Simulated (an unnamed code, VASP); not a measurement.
# InTe4 in VASP and in the unnamed code

```
CELL_PARAMETERS angstrom
4.40968 0.00000 0.00000
0.00000 4.40968 0.00000
0.00000 0.00000 9.41122
ATOMIC_POSITIONS crystal
In 0.50000 0.50000 0.50000
Te 0.50000 0.50000 0.82068
Te 0.50000 0.50000 0.17932
Te 0.00000 0.00000 0.22336
Te 0.00000 0.00000 0.77664
```

Alike in both runs: functional PBE; k mesh 4 × 4 × 2; occupations gaussian, width 0.1 eV; no spin polarisation.

The unnamed code relaxed the structure, and its values are those at the end. VASP's run is a single point on that final structure, the one shown.

```csv
,VASP,unnamed code
version,VASP 6.6.1,unnamed code
potentials or method,"VASP PAW PBE potentials, release 64 (In_d, Te)","scalar-relativistic, plane waves, PAW"
plane-wave cutoff (eV),520,420
valence electrons in the cell,37,77
```

```csv
,VASP,unnamed code,unnamed code less VASP
gap on the k mesh at the Fermi level (eV),none,none,-
pressure (GPa),-0.2,-0.2,+0.03
rms of the force components (eV/Å),0.006,0.005,-0.0010
```

A gap of «none» marks a metal or a gap that the smearing closes. The functional is the same, so the differences come from potentials, cutoffs and numerics. VASP's potentials hold 37 valence electrons a cell and the unnamed code's 77, so a difference there can come from the potentials and not from the codes.

Neither program's run includes spin-orbit coupling.

How long it took:

- unnamed code: 39 s of wall time on 1 thread of an Intel Xeon 6975P-C (Granite Rapids), started by `dft run input.yaml --threads 1 --pin off --max-ram 2560MiB --backend cpu --events-out ev --progress --plain --runs-dir out`.

Each run was timed once on a shared host, so it is rough. The unnamed code's time covers its whole relaxation, of 11 steps. The unnamed code was a development build.
